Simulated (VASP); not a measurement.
# PtSe (Fm-3m) in VASP: a series of runs

Runs on PtSe. Level: LDA+U. Tasks: single point.

Everything below comes from runs of VASP 6.6.1. Logs are shortened: lines on timing, memory, paths and dates and some standing lists are left out, and cuts for length are marked.

## (1) The cell of the first run

The structure is cubic, space group Fm-3m (No. 225). The conventional cell has a = 5.597 Å, b = 5.597 Å, c = 5.597 Å, α = 90.00°, β = 90.00°, γ = 90.00°. Within 3.7 Å of Pt (site symmetry m-3m) lie 6 Se at 2.80 Å. Se (site symmetry m-3m) has 6 Pt at 2.80 Å within 3.7 Å.

## (2) Single point, LDA+U, collinear spin

INCAR reads:

```
SYSTEM = PtSe
PREC = Accurate
ENCUT = 500
EDIFF = 1E-6
ISMEAR = 0
SIGMA = 0.05
LREAL = .False.
LASPH = .True.
NELM = 200
ALGO = Normal
ISIF = 2
LWAVE = .False.
LCHARG = .True.
ISPIN = 2
MAGMOM = 0.17 0
LORBIT = 11
LMAXMIX = 4
LDAU = .True.
LDAUTYPE = 2
LDAUL = 2 -1
LDAUU = 2 0
LDAUJ = 0 0
LDAUPRINT = 1
GGA = CA
LELF = .True.
LVHAR = .True.
NBANDS = 19
GGA_COMPAT = .False.
```

KPOINTS reads:

```
regular mesh
0
Gamma
  6 6 6
  0 0 0
```

POSCAR reads:

```
PtSe
1.0
    0.0000000000      2.7984111300      2.7984111300
    2.7984111300      0.0000000000      2.7984111300
    2.7984111300      2.7984111300      0.0000000000
Pt Se
1 1
Direct
    0.5000000000      0.5000000000      0.5000000000
    0.0000000000      0.0000000000      0.0000000000
```

Potentials or basis: VASP PAW LDA potentials, release 64 (Pt, Se).

Run with:

```sh
cat potpaw_LDA.64/Pt/POTCAR potpaw_LDA.64/Se/POTCAR > POTCAR
mpirun -np 1 vasp_std > vasp.out
```

OUTCAR:

```text
SYSTEM = PtSe
   PREC = Accurate
   ENCUT = 500
   EDIFF = 1E-6
   ISMEAR = 0
   LREAL = .False.
   LASPH = .True.
   NELM = 200
   ISIF = 2
   ISPIN = 2
   LORBIT = 11
   GGA = CA

 ion  position               nearest neighbor table
   1  0.500  0.500  0.500-   2 2.80   2 2.80   2 2.80   2 2.80   2 2.80   2 2.80
   2  0.000  0.000  0.000-   1 2.80   1 2.80   1 2.80   1 2.80   1 2.80   1 2.80

  LATTYP: Found a face centered cubic cell.
 ALAT       =     5.5968222600

  Lattice vectors:

 A1 = (   0.0000000000,   2.7984111300,   2.7984111300)
 A2 = (   2.7984111300,   0.0000000000,   2.7984111300)
 A3 = (   2.7984111300,   2.7984111300,   0.0000000000)

Analysis of symmetry for initial positions (statically):
=====================================================================
 Subroutine PRICEL returns:
 Original cell was already a primitive cell.

 Routine SETGRP: Setting up the symmetry group for a
 face centered cubic supercell.

 Subroutine GETGRP returns: Found 48 space group operations
 (whereof 48 operations were pure point group operations)
 out of a pool of 48 trial point group operations.

The static configuration has the point symmetry O_h .

Analysis of symmetry for dynamics (positions and initial velocities):
=====================================================================
 Subroutine PRICEL returns:
 Original cell was already a primitive cell.

 Routine SETGRP: Setting up the symmetry group for a
 face centered cubic supercell.

 Subroutine GETGRP returns: Found 48 space group operations
 (whereof 48 operations were pure point group operations)
 out of a pool of 48 trial point group operations.

The dynamic configuration has the point symmetry O_h .

Analysis of structural, dynamic, and magnetic symmetry:
=====================================================================
 Subroutine PRICEL returns:
 Original cell was already a primitive cell.

 Routine SETGRP: Setting up the symmetry group for a
 face centered cubic supercell.

 Subroutine GETGRP returns: Found 48 space group operations
 (whereof 48 operations were pure point group operations)
 out of a pool of 48 trial point group operations.

The overall configuration has the point symmetry O_h .

 Subroutine INISYM returns: Found 48 space group operations
 (whereof 48 operations are pure point group operations),
 and found     1 'primitive' translations

----------------------------------------------------------------------------------------

                                     Primitive cell

  volume of cell :      43.8293

  direct lattice vectors                    reciprocal lattice vectors
     0.000000000  2.798411130  2.798411130    -0.178672817  0.178672817  0.178672817
     2.798411130  0.000000000  2.798411130     0.178672817 -0.178672817  0.178672817
     2.798411130  2.798411130  0.000000000     0.178672817  0.178672817 -0.178672817

  length of vectors
     3.957550973  3.957550973  3.957550973     0.309470397  0.309470397  0.309470397

  position of ions in fractional coordinates (direct lattice)
     0.500000000  0.500000000  0.500000000
     0.000000000  0.000000000  0.000000000

  ion indices of the primitive-cell ions
   primitive index   ion index
                 1           1
                 2           2

----------------------------------------------------------------------------------------

 KPOINTS: regular mesh

Automatic generation of k-mesh.
 Grid dimensions read from file:
 generate k-points for:    6    6    6

 Generating k-lattice:

  Cartesian coordinates                     Fractional coordinates (reciprocal lattice)
    -0.029778803  0.029778803  0.029778803     0.166666667  0.000000000  0.000000000
[... 64 lines left out ...]
   EFERMI =   0.00;   METHOD = LEGACY
   ISMEAR =     0;   SIGMA  =   0.05  broadening in eV -4-tet -1-fermi 0-gaus
   EFERMI_NEDOS =   21; number of points for ismear=-14 and -15
   IALGO  =     38    algorithm
   IMIX   =      4    mixing-type and parameters
     AMIX     =   0.40;   BMIX     =  1.00
     AMIX_MAG =   1.60;   BMIX_MAG =  1.00
  volume/ion in A,a.u.               =      21.91       147.89
  Fermi-wavevector in a.u.,A,eV,Ry     =   1.170020  2.211017 18.625654  1.368947
  Thomas-Fermi vector in A             =   2.306485
   LORBIT       =     11    0 simple, 1 ext, 2 COOP (PROOUT), +10 PAW based schemes
 LDA+U is selected, type is set to LDAUTYPE =  2
   angular momentum for each species LDAUL =     2   -1
   U (eV)           for each species LDAUU =   2.0  0.0
   J (eV)           for each species LDAUJ =   0.0  0.0
   GGA     = CA    functional components
   LHFCALC =     F    Hartree Fock is set to
   AEXX    =    0.0000 exact exchange contribution
   IVDW    =     0    specifies the selected vdW correction
   LEPSILON=     F    determine dielectric tensor
   LRPA    =     F    only Hartree local field effects (RPA)
 spin polarized calculation
 Gauss-broadening in eV      SIGMA  =   0.05
  energy-cutoff  :      500.00
  volume of cell :       43.83
 maximum number of plane-waves:      1139
 NGX is ok and might be reduce to    30

atom =   1  type =  1  l = 2

 onsite density matrix

spin component  1

  0.8991  0.0000  0.0000  0.0000  0.0000
  0.0000  0.8991  0.0000  0.0000  0.0000
  0.0000  0.0000  0.7298  0.0000  0.0000
  0.0000  0.0000  0.0000  0.8991 -0.0000
  0.0000  0.0000  0.0000 -0.0000  0.7298

spin component  2

  0.8988  0.0000  0.0000  0.0000  0.0000
  0.0000  0.8988  0.0000  0.0000  0.0000
  0.0000  0.0000  0.7274  0.0000  0.0000
  0.0000  0.0000  0.0000  0.8988 -0.0000
  0.0000  0.0000  0.0000 -0.0000  0.7274

 occupancies and eigenvectors

  o =  0.7274  v =  0.0000  0.0000  0.0000  0.0000  0.0000  0.0000  0.0000 -0.9980  0.0000  0.0638      0.0000  0.0000  0.0000  0.0000  0.0000  0.0000  0.0000  0.0000  0.0000  0.0000
  o =  0.7274  v =  0.0000  0.0000  0.0000  0.0000  0.0000  0.0000  0.0000 -0.0638 -0.0000 -0.9980      0.0000  0.0000  0.0000  0.0000  0.0000  0.0000  0.0000  0.0000  0.0000  0.0000
  o =  0.7298  v =  0.0000  0.0000 -0.9980  0.0000  0.0626  0.0000  0.0000  0.0000  0.0000  0.0000      0.0000  0.0000  0.0000  0.0000  0.0000  0.0000  0.0000  0.0000  0.0000  0.0000
  o =  0.7298  v =  0.0000  0.0000 -0.0626 -0.0000 -0.9980  0.0000  0.0000  0.0000  0.0000  0.0000      0.0000  0.0000  0.0000  0.0000  0.0000  0.0000  0.0000  0.0000  0.0000  0.0000
  o =  0.8988  v =  0.0000  0.0000  0.0000  0.0000  0.0000  0.0000 -0.8041 -0.0000 -0.5944 -0.0000      0.0000  0.0000  0.0000  0.0000  0.0000  0.0000  0.0000  0.0000  0.0000  0.0000
  o =  0.8988  v =  0.0000  0.0000  0.0000  0.0000  0.0000  0.0000 -0.5944 -0.0000  0.8041 -0.0000      0.0000  0.0000  0.0000  0.0000  0.0000  0.0000  0.0000  0.0000  0.0000  0.0000
  o =  0.8988  v =  0.0000  0.0000  0.0000  0.0000  0.0000  1.0000  0.0000  0.0000  0.0000  0.0000      0.0000  0.0000  0.0000  0.0000  0.0000  0.0000  0.0000  0.0000  0.0000  0.0000
  o =  0.8991  v =  0.0000  0.8901  0.0000  0.4558 -0.0000  0.0000  0.0000  0.0000  0.0000  0.0000      0.0000  0.0000  0.0000  0.0000  0.0000  0.0000  0.0000  0.0000  0.0000  0.0000
  o =  0.8991  v =  0.0000 -0.4558 -0.0000  0.8901  0.0000  0.0000  0.0000  0.0000  0.0000  0.0000      0.0000  0.0000  0.0000  0.0000  0.0000  0.0000  0.0000  0.0000  0.0000  0.0000
  o =  0.8991  v =  1.0000  0.0000  0.0000  0.0000  0.0000  0.0000  0.0000  0.0000  0.0000  0.0000      0.0000  0.0000  0.0000  0.0000  0.0000  0.0000  0.0000  0.0000  0.0000  0.0000

 number of electron      16.0000003 magnetization       0.0120985

 Free energy of the ion-electron system (eV)
  ---------------------------------------------------
  ext. energy  EPLUGINS =         0.00000000
  ---------------------------------------------------
  free energy    TOTEN  =        -9.59860916 eV

  energy without entropy =       -9.59363459  energy(sigma->0) =       -9.59612188

 E-fermi :   4.9016     XC(G=0): -10.8570

 val. band max:        4.8982399814   @ k =  -0.3333   0.3333   0.1667
 cond. band min:       4.9406382307   @ k =   0.1667   0.0000   0.0000
 fundamental gap:      0.0423982494
 Fermi energy:         4.9015829893

 spin component 1

 k-point     1 :       0.0000    0.0000    0.0000
  band No.  band energies     occupation
      1      -8.9243      1.00000
      2       2.3172      1.00000
      3       2.3172      1.00000
      4       2.3172      1.00000
      5       2.5141      1.00000
      6       2.5141      1.00000
[... 328 lines left out ...]
      5       3.1485      1.00000
      6       3.2259      1.00000
[... 11 lines left out ...]
     18      24.2529      0.00000
     19      24.2756      0.00000
 Fermi energy:         4.9015829893

 spin component 2

 k-point     1 :       0.0000    0.0000    0.0000
  band No.  band energies     occupation
      1      -8.9212      1.00000
      2       2.3206      1.00000
      3       2.3206      1.00000
      4       2.3206      1.00000
      5       2.5232      1.00000
      6       2.5232      1.00000
[... 329 lines left out ...]
      6       3.2295      1.00000
[... 11 lines left out ...]
     18      24.2491      0.00000
     19      24.2788      0.00000

------------------------ aborting loop because EDIFF is reached ----------------------------------------

  FORCE on cell =-STRESS in cart. coord.  units (eV):
  Direction    XX          YY          ZZ          XY          YZ          ZX
  --------------------------------------------------------------------------------------
  -------------------------------------------------------------------------------------
  Total       -5.8970834     -5.8970834     -5.8970834      0.0000000      0.0000000      0.0000000
  in kB     -215.5675076   -215.5675076   -215.5675076      0.0000000      0.0000000      0.0000000
  external PRESSURE =    -215.5675076 kB  Pullay stress =       0.0000000 kB

 VOLUME and BASIS-vectors are now :
 -----------------------------------------------------------------------------
  energy-cutoff  :      500.00
  volume of cell :       43.83
      direct lattice vectors                 reciprocal lattice vectors
     0.000000000  2.798411130  2.798411130    -0.178672817  0.178672817  0.178672817
     2.798411130  0.000000000  2.798411130     0.178672817 -0.178672817  0.178672817
     2.798411130  2.798411130  0.000000000     0.178672817  0.178672817 -0.178672817

 POSITION                                       TOTAL-FORCE (eV/Angst)
 -----------------------------------------------------------------------------------
      2.79841      2.79841      2.79841         0.000000      0.000000      0.000000
      0.00000      0.00000      0.00000        -0.000000     -0.000000     -0.000000
 -----------------------------------------------------------------------------------
    total drift:                                0.000000     -0.000000      0.000000

  FREE ENERGIE OF THE ION-ELECTRON SYSTEM (eV)
  ---------------------------------------------------
  free  energy   TOTEN  =        -9.5986091610 eV

  energy  without entropy=       -9.5936345948  energy(sigma->0) =       -9.59612188

 total charge

# of ion       s       p       d       tot
------------------------------------------
    1        0.523   0.259   8.260   9.043
    2        1.493   2.071   0.055   3.619
--------------------------------------------------
tot          2.016   2.330   8.316  12.662

 magnetization (x)

# of ion       s       p       d       tot
------------------------------------------
    1        0.001   0.000   0.005   0.006
    2        0.000   0.002   0.000   0.003
--------------------------------------------------
tot          0.001   0.003   0.005   0.009
```

It took 22 s on 1 thread of Intel Xeon 8481C, shared host; peak memory 0.17 GiB.

What came out:

- Free energy: -9.5986 eV
- Pressure: -21.6 GPa
- Band gap on the k mesh: zero (filled and empty bands overlap)
- Net moment: 0.01 μB per cell
- Valence electrons inside the program's atomic spheres: Pt 9.04; Se 3.62

Eigenvalues of the final occupation matrices:
```tsv
site	spin	trace	eigenvalues
site 1 d	1	4.16	0.73 0.73 0.90 0.90 0.90
site 1 d	2	4.15	0.73 0.73 0.90 0.90 0.90
```

Caveat: the cell stands under tension; spin-orbit coupling is left out, which moves the levels of the heavy elements.

## (3) Single point, LDA+U, collinear spin, zero start

INCAR reads:

```
ALGO = Normal ; EDIFF = 1E-6
ENCUT = 500 ; GGA_COMPAT = F
ISIF = 2 ; ISMEAR = 0
ISPIN = 2 ; LASPH = T
LCHARG = F ; LDAU = T
LDAUJ = 0 0 ; LDAUL = 2 -1
LDAUPRINT = 1 ; LDAUTYPE = 2
LDAUU = 2 0 ; LMAXMIX = 4
LORBIT = 11 ; LREAL = F
LWAVE = F ; MAGMOM = 0 0
NBANDS = 19 ; NELM = 200
NUPDOWN = 0.0 ; PREC = Accurate
SIGMA = 0.05
```

KPOINTS reads:

```
k-points
0
Gamma
  6 6 6
```

POSCAR is that of step 2.

Potentials or basis: VASP PAW LDA potentials, release 64 (Pt, Se).

Run with:

```sh
cat potpaw_LDA.64/Pt/POTCAR potpaw_LDA.64/Se/POTCAR > POTCAR
mpirun -np 1 vasp_std > vasp.out
```

Run time: 29 s. Hardware: 1 thread of Intel Xeon 8481C, shared host; peak memory 0.17 GiB.

The run converged. Its results:

```yaml
Free_energy: -9.5986 eV
Pressure: -21.6 GPa
Net_moment: 0.00 μB per cell
Valence_electrons_inside_the_program's_atomic_spheres: Pt 9.04; Se 3.62
```

Eigenvalues of the final occupation matrices:
```csv
site,spin,trace,eigenvalues
site 1 d,1,4.15,0.73 0.73 0.90 0.90 0.90
site 1 d,2,4.15,0.73 0.73 0.90 0.90 0.90
```

Caveat: the cell stands under tension; spin-orbit coupling is left out, which moves the levels of the heavy elements; the total moment is fixed, so each spin has its own Fermi level.

The gap in the log of VASP goes by the Fermi energy; the results here count the filled bands.